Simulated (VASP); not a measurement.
Set up this calculation in VASP 6.6.1, as the native input.

```yaml
Task: single point
Functional: r2SCAN
Potentials_or_basis: VASP PAW PBE potentials, release 64 (Si, Sn_d)
Cutoff: 520 eV
k_mesh: 6 × 6 × 6
Occupations: gaussian, width 0.01 eV
Spin: no spin polarisation
Dipole_correction: no
Further_INCAR_settings: ALGO = Normal; EDIFF = 1e-06; NBANDS = 21
```

The system is Si3Sn.

```
Si Sn
1.0
     1.98260    1.14466    6.49825
    -1.98260    1.14466    6.49825
     0.00000   -2.28931    6.49825
Si Sn
3 1
Direct
  0.00613 0.00613 0.00613
  0.49319 0.49319 0.49319
  0.37534 0.37534 0.37534
  0.87533 0.87533 0.87533
```

One way to write it, as run:

POSCAR

```
Si3Sn
1.0
    1.9826021429      1.1446558810      6.4982535641
   -1.9826021429      1.1446558810      6.4982535641
    0.0000000000     -2.2893117617      6.4982535642
Si Sn
3 1
Direct
    1.0061337069      0.0061337069      0.0061337069
    0.4931881578      0.4931881578      0.4931881578
    0.3753444186      0.3753444186      0.3753444186
    0.8753337167      0.8753337167      0.8753337167
```

INCAR.step1

```
SYSTEM = Si3Sn
  PREC = Accurate
  ENCUT = 520
  ISMEAR = 0
  SIGMA = 0.01
  LREAL = .FALSE.
  LASPH = .TRUE.
  NELM = 80
  NBANDS = 21
  GGA = PE
  ALGO = Normal
  EDIFF = 1E-4
  LWAVE = .TRUE.
  LCHARG = .FALSE.
```

INCAR.step2

```
SYSTEM = Si3Sn
  PREC = Accurate
  ENCUT = 520
  EDIFF = 1E-6
  ISMEAR = 0
  SIGMA = 0.01
  LREAL = .FALSE.
  LASPH = .TRUE.
  NELM = 80
  ALGO = Normal
  ISIF = 2
  LWAVE = .FALSE.
  LCHARG = .FALSE.
  METAGGA = R2SCAN
  LMIXTAU = .TRUE.
  NBANDS = 21
  ISTART = 1
```

KPOINTS

```
regular mesh
0
G
  6 6 6
  0 0 0
```

Potentials or basis: VASP PAW PBE potentials, release 64 (Si, Sn_d).

Command:

```console
$ cat potpaw_PBE.64/Si/POTCAR potpaw_PBE.64/Sn_d/POTCAR > POTCAR
$ cp INCAR.step1 INCAR
$ mpirun -np 1 vasp_std > vasp.out
$ cp INCAR.step2 INCAR
$ mpirun -np 1 vasp_std > vasp.out
```

Results of the run:

```
Pressure               : 5.4 GPa
Largest force          : 0.150 eV/Å
Band gap on the k mesh : 0.33 eV (least direct gap 0.87 eV)
```

Caveat: the cell stands under pressure; the PAW data sets were made with another functional, which shifts forces and pressure a little; spin-orbit coupling is left out, which moves the levels of the heavy elements.

Run time: 21 min on 1 thread of Intel Xeon 8259CL (shared host), peak memory 0.45 GiB.
